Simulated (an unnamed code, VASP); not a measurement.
**One calculation of Ge, two programs**

File INCAR:

```
ALGO = Normal
EDIFF = 1E-6
ENCUT = 520
GGA = PE
ISIF = 2
ISMEAR = 0
LASPH = True
LCHARG = False
LREAL = False
LWAVE = False
NBANDS = 51
NELM = 60
PREC = Accurate
SIGMA = 0.1
```

KPOINTS

```
k-points
0
Gamma
  4 4 4
```

POSCAR

```
Ge
1.0
    5.1196446400      0.0000000000      0.0000000000
    0.0000000000      5.1196446400      0.0000000000
    0.0000000000      0.0000000000      5.1045245300
Ge
6
Direct
    0.1548886100      0.3451113900      0.2500000000
    0.8451113900      0.6548886100      0.2500000000
    0.3451113900      0.8451113900      0.7500000000
    0.6548886100      0.1548886100      0.7500000000
    0.5000000000      0.5000000000      0.0000000000
    0.0000000000      0.0000000000      0.5000000000
```

Input for the unnamed code:

```yaml
crystal:
  lattice:
    - [5.11964464, 0.0, 0.0]
    - [0.0, 5.11964464, 0.0]
    - [0.0, 0.0, 5.10452453]
  atoms:
    - { symbol: Ge, position: [0.15488861, 0.34511139, 0.25] }
    - { symbol: Ge, position: [0.84511139, 0.65488861, 0.25] }
    - { symbol: Ge, position: [0.34511139, 0.84511139, 0.75] }
    - { symbol: Ge, position: [0.65488861, 0.15488861, 0.75] }
    - { symbol: Ge, position: [0.5, 0.5, 0.0] }
    - { symbol: Ge, position: [0.0, 0.0, 0.5] }
basis:
  ecutwfc: 420
kpoints:
  mp_grid: { grid: [4, 4, 4] }
hamiltonian:
  xc: pbe
scf:
  occupations: { method: gaussian, width: 0.1 }
  lower_state_search: "off"
output:
  forces: true
  stress: true
  eigenvalues: true
```

Alike in both runs: task single point; functional PBE; k mesh 4 × 4 × 4; occupations gaussian, width 0.1 eV; no spin polarisation.

|  | VASP | unnamed code |
| --- | --- | --- |
| version | VASP 6.6.1 | unnamed code |
| potentials or method | VASP PAW PBE potentials, release 64 (Ge_d) | scalar-relativistic, plane waves, PAW |
| plane-wave cutoff (eV) | 520 | 420 |
| valence electrons in the cell | 84 | 84 |

VASP gave:

```
gap on the k mesh at the Fermi level (eV)                     : none
pressure (GPa)                                                : 14.9
traceless stress, the component that is largest in VASP (GPa) : -7.52
rms of the force components (eV/Å)                            : 0.685
```

Problem. What did the unnamed code give for the same quantities?

Solution. gap on the k mesh at the Fermi level (eV): none; pressure (GPa): 15.1; traceless stress, the component that is largest in VASP (GPa): -7.55; rms of the force components (eV/Å): 0.687.

Atom by atom the forces differ by 0.002 eV/Å (rms over components). A gap of «none» marks a metal or a gap that the smearing closes.

Cost of the runs:

- unnamed code: 11 s of wall time on 1 thread of an Arm Neoverse V1, started by `dft run input.yaml --threads 1 --pin off --max-ram 2560MiB --backend cpu --events-out ev --progress --plain --runs-dir out`.

Each time is that of a single run on a host shared with other jobs, which can slow it. A run may also have computed things that aren't shown. The unnamed code was a development build.
